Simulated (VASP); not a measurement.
Crystal: CaSe.

```
Ca Se
1.0
     5.00560    0.00000    0.00000
    -2.50280    4.33497    0.00000
     0.00000    0.00000    6.02263
Ca Se
2 2
Direct
  0.33333 0.66667 0.93750
  0.66667 0.33333 0.43750
  0.33333 0.66667 0.43750
  0.66667 0.33333 0.93750
```

This cell differs from its parent crystal: uniaxial z strain +2.5%.

Base run:

- Program: VASP 6.6.1
- Functional: PBE
- Potentials or basis: VASP PAW PBE potentials, release 64 (Ca_sv, Se)
- Cutoff: 520 eV
- k mesh: 6 × 6 × 4
- Occupations: fermi-dirac, width 0.02 eV
- Spin: no spin polarisation

Its results: band gap on the k mesh 2.48 eV (least direct gap 2.54 eV); pressure -0.4 GPa.

Task: The run is repeated on the same cell with these changes: functional from PBE to r2SCAN; occupations from fermi-dirac, width 0.02 eV to gaussian, width 0.01 eV. What comes out?

Result: Band gap on the k mesh 2.93 eV (least direct gap 3.02 eV); pressure -0.8 GPa.

Caveats: the structure was generated, so it needn't be the stable form of CaSe; the PAW data sets were made with another functional, which shifts forces and pressure a little (at least some runs).

A k mesh can miss the band edges.

Wall time of the runs with 4 atoms in the input: PBE single point, 52 s; r2SCAN single point, 3.2 min. They ran on one MPI rank of AMD EPYC 9R45 (Zen 5). Launch command: `mpirun -np 1 vasp_std > vasp.out`. The times give a sense of scale, and aren't a controlled comparison. The hosts were shared with other jobs, which can slow a run.
